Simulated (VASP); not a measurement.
**Ge: relaxation of shape and atoms at fixed volume with PBE**

The system is Ge.

```xyz
1
Lattice="2.6512 0.0000 0.0000 -1.3256 2.2960 0.0000 0.0000 0.0000 2.4846" Properties=species:S:1:pos:R:3 pbc="T T T"
Ge    0.0000    0.0000    0.0000
```

This isn't the form of Ge at room conditions, which is diamond.

| Item | Value |
| --- | --- |
| Program | VASP 6.6.1 |
| Task | relaxation of shape and atoms at fixed volume |
| Functional | PBE |
| Potentials or basis | VASP PAW PBE potentials, release 64 (Ge_d) |
| Cutoff | 500 eV |
| k mesh | 17 × 17 × 15 |
| Occupations | fermi-dirac, width 0.1 eV |
| Spin | no spin polarisation |
| Dipole correction | no |
| Further INCAR settings | ALGO = Normal; EDIFF = 1e-07; IBRION = 2; EDIFFG = -0.005; NSW = 50; ISIF = 4 |

```
Energy gained by relaxing : 0.0 meV/atom
Ionic steps               : 3
Pressure after relaxing   : 29.0 GPa
Band gap on the k mesh    : zero (bands 7 and 8 overlap by 11.84 eV)
```

Final structure:
```cif
data_structure
_symmetry_space_group_name_H-M 'P 1'
_symmetry_Int_Tables_number 1
_cell_length_a 2.6521
_cell_length_b 2.6521
_cell_length_c 2.4828
_cell_angle_alpha 90.000
_cell_angle_beta 90.000
_cell_angle_gamma 120.000
_cell_volume 15.12
loop_
_atom_site_label
_atom_site_type_symbol
_atom_site_fract_x
_atom_site_fract_y
_atom_site_fract_z
_atom_site_occupancy
Ge1 Ge 0.00000 0.00000 0.00000 1
```

Levels at points of the mesh, in eV from the Fermi level:
| k point | band 3 | band 4 | band 5 | band 6 | band 7 | band 8 | band 9 | band 10 | band 11 |
| --- | --- | --- | --- | --- | --- | --- | --- | --- | --- |
| (0.00, 0.00, 0.00) | -24.99 | -24.73 | -24.73 | -15.35 | 7.92 | 10.27 | 10.27 | 11.20 | 15.62 |

Wall time 65 s on 1 thread of Intel Xeon 8481C, with other jobs on the host, peak memory 0.15 GiB.
